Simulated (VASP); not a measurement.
Li2O, 3 atoms in the cell. It takes space group Fm-3m (No. 225, cubic). The conventional cell has a = 4.610 Å, b = 4.610 Å, c = 4.610 Å, α = 90.00°, β = 90.00°, γ = 90.00°. Li (site symmetry -43m) has 4 O at 2.00 Å and 6 Li at 2.30 to 2.31 Å within 2.6 Å. O (site symmetry m-3m) has 8 Li at 2.00 Å within 2.6 Å. 

```yaml
Program: VASP 6.6.1
Task: single point
Functional: PBE-based screened hybrid with 15 % exact exchange
Potentials_or_basis: VASP PAW PBE potentials, release 64 (Li_sv, O)
Cutoff: 650 eV
k_mesh: 4 × 4 × 4
Occupations: gaussian, width 0.01 eV
Spin: no spin polarisation
Dipole_correction: no
Grid_for_exact_exchange_PRECFOCK: Normal
Share_of_exact_exchange: 0.15
Further_INCAR_settings: ALGO = Normal; EDIFF = 1e-06; NBANDS = 13
Screening_parameter: 0.20787 1/Å
```

Potentials or basis: VASP PAW PBE potentials, release 64 (Li_sv, O).

The run is started by

```bash
$ cat potpaw_PBE.64/Li_sv/POTCAR potpaw_PBE.64/O/POTCAR > POTCAR
$ cp INCAR.step1 INCAR
$ mpirun -np 1 vasp_std > vasp.out
$ cp INCAR.step2 INCAR
$ mpirun -np 1 vasp_std > vasp.out
```

Hardware: 1 thread of Intel(R) Xeon(R) Platinum 8259CL CPU @ 2.50GHz (Skylake/Cascade Lake) (shared host).

**Question.** Estimate the wall time of this run.

**Answer.** It took 2.7 min on 1 thread of Intel(R) Xeon(R) Platinum 8259CL CPU @ 2.50GHz (Skylake/Cascade Lake), on a shared host, peak memory 0.25 GiB. Counts: k points 8.
